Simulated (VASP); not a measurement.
Write the native input for VASP 6.6.1 that does the following.

```
Task                   : relaxation of cell and atoms
Functional             : LDA
Potentials or basis    : VASP PAW LDA potentials, release 64 (Ga_d, S)
Cutoff                 : 500 eV
k mesh                 : 12 × 12 × 2
Occupations            : fermi-dirac, width 0.02 eV
Spin                   : no spin polarisation
Dipole correction      : no
Further INCAR settings : ALGO = Normal; EDIFF = 1e-07; IBRION = 2; EDIFFG = -0.01; NSW = 80; ISIF = 3
```

The structure of GaS lies in POSCAR:

```
GaS
1.0
    3.5850000000      0.0000000000      0.0000000000
   -1.7925000000      3.1047010700      0.0000000000
    0.0000000000      0.0000000000     15.5000000000
Ga S
4 4
Direct
    0.3333333300      0.6666666700      0.1700000000
    0.6666666700      0.3333333300      0.6700000000
    0.3333333300      0.6666666700      0.3300000000
    0.6666666700      0.3333333300      0.8300000000
    0.3333333300      0.6666666700      0.6000000000
    0.6666666700      0.3333333300      0.1000000000
    0.3333333300      0.6666666700      0.9000000000
    0.6666666700      0.3333333300      0.4000000000
```

One way to write it, as run:

INCAR

```
SYSTEM = GaS
ALGO     = Normal         ! electronic algorithm
EDIFF    = 1E-7           ! SCF threshold, eV
EDIFFG   = -0.01          ! ionic threshold
ENCUT    = 500            ! plane-wave cutoff, eV
GGA      = CA             ! functional
GGA_COMPAT= .False.      
IBRION   = 2              ! ionic algorithm
ISIF     = 3              ! what is computed and relaxed
ISMEAR   = -1             ! smearing method
LASPH    = .True.         ! aspherical terms in the spheres
LCHARG   = .False.        ! write CHGCAR
LREAL    = .False.        ! projectors in reciprocal space
LWAVE    = .False.        ! write WAVECAR
NELM     = 120            ! most SCF steps
NELMIN   = 4            
NSW      = 80             ! ionic steps
PREC     = Accurate       ! precision mode
SIGMA    = 0.02           ! smearing width, eV
```

KPOINTS

```
k-points
0
Gamma
  12 12 2
  0 0 0
```

Potentials or basis: VASP PAW LDA potentials, release 64 (Ga_d, S).

The run is started by

```console
$ cat potpaw_LDA.64/Ga_d/POTCAR potpaw_LDA.64/S/POTCAR > POTCAR
$ mpirun -np 1 vasp_std > vasp.out
```

Results of the run:

```yaml
Relaxed_volume: 20.66 Å³/atom
Relaxed_cell: a = 3.537 Å, b = 3.537 Å, c = 15.255 Å, α = 90.00°, β = 90.00°, γ = 120.00°
Space_group_after_relaxing_to_0.1_Å: P6_3/mmc (No. 194)
Energy_gained_by_relaxing: 9.6 meV/atom
Ionic_steps: 7
Pressure_after_relaxing: 0.0 GPa
Band_gap_on_the_k_mesh: 1.39 eV (least direct gap 1.72 eV)
```

It took 45 min on 1 thread of Oxide Virtual Turin-like Processor, on a shared host, peak memory 0.33 GiB.
